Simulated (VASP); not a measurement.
Si5Cl:

```xyz
6
Lattice="3.2178 0.0000 0.0000 0.0000 3.2178 0.0000 0.0000 0.0000 12.4004" Properties=species:S:1:pos:R:3 pbc="T T T"
Si    0.0000    0.0000   11.2022
Si    0.0000    0.0000    1.1982
Si    0.0000    0.0000    8.7866
Si    0.0000    0.0000    3.6138
Si    0.0000    0.0000    6.2002
Cl    1.6089    1.6089    6.2002
```

The cell was generated, and may not be a known phase.

| Item | Value |
| --- | --- |
| Program | VASP 6.6.1 |
| Task | relaxation of cell and atoms |
| Functional | PBE |
| Potentials or basis | VASP PAW PBE potentials, release 64 (Si, Cl) |
| Cutoff | 600 eV |
| k mesh | 12 × 12 × 4 |
| Occupations | gaussian, width 0.1 eV |
| Spin | no spin polarisation |

At the start: pressure -0.3 GPa; volume 21.40 Å³/atom.

Question: Where does the relaxation end?

Answer: Over 10 steps the energy falls by 5.1 meV/atom and the volume is 21.62 Å³/atom (+1.0 %); space group P4/mmm (No. 123, to 0.1 Å) before and after.

The path:
```
step  energy change (eV)  largest force (eV/Å)  pressure (GPa)  volume (Å³)
   1              0.0000                0.1514           -0.31       128.40
   2             -0.0232                0.0909            0.51       127.60
   3             -0.0235                0.0987            0.61       127.52
   4             -0.0284                0.0697            0.23       128.90
   5             -0.0293                0.0705            0.01       129.76
   6             -0.0300                0.0441           -0.07       129.87
   7             -0.0301                0.0284           -0.11       129.94
   8             -0.0303                0.0133            0.03       129.64
   9             -0.0303                0.0137            0.02       129.66
  10             -0.0304                0.0028            0.01       129.71
```

Final structure:
```xyz
6
Lattice="3.2595 0.0000 0.0000 0.0000 3.2595 0.0000 0.0000 0.0000 12.2091" Properties=species:S:1:pos:R:3 pbc="T T T"
Si    0.0000    0.0000   11.0424
Si    0.0000    0.0000    1.1667
Si    0.0000    0.0000    8.6775
Si    0.0000    3.2595    3.5316
Si    0.0000    0.0000    6.1045
Cl    1.6298    1.6298    6.1045
```

Caveat: an odd number of electrons without spin polarisation forces a metal; a magnetic or distorted state may lie lower.

The PBE cell relaxation behind this (6 atoms in its input) took 21 min (wall time) on one MPI rank of Intel Xeon 6975P-C. The command was `mpirun -np 1 vasp_std > vasp.out`. The host was shared with other jobs.
